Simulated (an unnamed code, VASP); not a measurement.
# One calculation of Na, two programs

The input POSCAR:

```
Na
1.0
   -2.1810250000      2.1810250000      2.0539750000
    2.1810250000     -2.1810250000      2.0539750000
    2.1810250000      2.1810250000     -2.0539750000
Na
1
Direct
    0.0000000000      0.0000000000      0.0000000000
```

File INCAR.step1:

```
PREC = Accurate
ENCUT = 520
ISMEAR = 0
SIGMA = 0.15
LREAL = False
LASPH = True
NELM = 100
NBANDS = 10
GGA = PE
ALGO = Normal
EDIFF = 1E-4
LWAVE = True
LCHARG = False
```

File INCAR.step2:

```
PREC = Accurate
ENCUT = 520
EDIFF = 1E-6
ISMEAR = 0
SIGMA = 0.15
LREAL = False
LASPH = True
NELM = 100
ALGO = Normal
ISIF = 2
LWAVE = False
LCHARG = True
METAGGA = R2SCAN
LMIXTAU = True
LELF = True
LVHAR = True
NBANDS = 10
ISTART = 1
```

Contents of KPOINTS:

```
regular mesh
0
Gamma
  16 16 16
```

Input for the unnamed code:

```yaml
crystal:
  lattice:
    - [-2.181025, 2.181025, 2.053975]
    - [2.181025, -2.181025, 2.053975]
    - [2.181025, 2.181025, -2.053975]
  atoms:
    - { symbol: Na, position: [0.0, 0.0, 0.0] }
basis:
  ecutwfc: 500
kpoints:
  mp_grid: { grid: [16, 16, 16] }
hamiltonian:
  xc: r2scan
scf:
  occupations: { method: gaussian, width: 0.15 }
output:
  forces: true
  stress: true
  eigenvalues: true
```

Change from the starting cell: strain +0.030 along x and y, -0.030 along z, atoms carried along.

Alike in both runs: task single point; functional r2SCAN; k mesh 16 × 16 × 16; occupations gaussian, width 0.15 eV; no spin polarisation.

|  | VASP | unnamed code |
| --- | --- | --- |
| version | VASP 6.6.1 | unnamed code |
| potentials or method | VASP PAW PBE potentials, release 64 (Na_pv) | scalar-relativistic, plane waves, PAW |
| plane-wave cutoff (eV) | 520 | 500 |
| valence electrons in the cell | 7 | 9 |

The unnamed code gave:

| Property | Result |
| --- | --- |
| gap on the k mesh at the Fermi level (eV) | none |
| pressure (GPa) | -0.3 |
| traceless stress, the component that is largest in VASP (GPa) | 0.10 |

Question: Which values does VASP return?

Answer: gap on the k mesh at the Fermi level (eV): none; pressure (GPa): -0.3; traceless stress, the component that is largest in VASP (GPa): 0.12.

VASP's potentials were made for PBE, not for r2SCAN. A gap of «none» marks a metal or a gap that the smearing closes. VASP's potentials hold 7 valence electrons a cell and the unnamed code's 9, so a difference there can come from the potentials and not from the codes.
